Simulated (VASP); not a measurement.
**Si6Ge: single point with PBE**

The system is Si6Ge.

```
Si Ge
1.0
     4.91536    0.00000    0.00000
     0.00000    4.91536    0.00000
     0.00000    0.00000    4.91536
Si Ge
6 1
Direct
  0.25582 0.00000 0.50000
  0.74418 0.00000 0.50000
  0.50000 0.25582 0.00000
  0.50000 0.74418 0.00000
  0.00000 0.50000 0.25582
  0.00000 0.50000 0.74418
  0.00000 0.00000 0.00000
```

The cell was generated, and may not be a known phase.

- Program: VASP 6.6.1
- Task: single point
- Functional: PBE
- Potentials or basis: VASP PAW PBE potentials, release 64 (Si, Ge_d)
- Cutoff: 500 eV
- k mesh: 3 × 3 × 3
- Occupations: gaussian, width 0.2 eV
- Spin: no spin polarisation

```
Pressure               : -0.2 GPa
Largest force          : 0.011 eV/Å
Band gap on the k mesh : zero (bands 19 and 20 overlap by 0.77 eV)
```

Forces in eV/Å, atoms in the order of the input:
```
Si   0.011  0.000  0.000
Si  -0.011  0.000  0.000
Si   0.000  0.011  0.000
Si   0.000 -0.011  0.000
Si   0.000  0.000  0.011
Si   0.000  0.000 -0.011
Ge   0.000  0.000  0.000
```

Levels at points of the mesh, in eV from the Fermi level:
| k point | band 17 | band 18 | band 19 | band 20 | band 21 | band 22 |
| --- | --- | --- | --- | --- | --- | --- |
| (0.00, 0.00, 0.00) | -1.76 | -0.60 | -0.60 | -0.60 | -0.47 | -0.47 |

It took 8.5 s on 1 thread of Intel Xeon 8481C, on a shared host, peak memory 0.2 GiB.

Caveat: the k points lie up to 0.43 Å⁻¹ apart, too coarse for converged energies and pressures of a metal; semilocal functionals underestimate gaps, and a narrow one can read as zero.
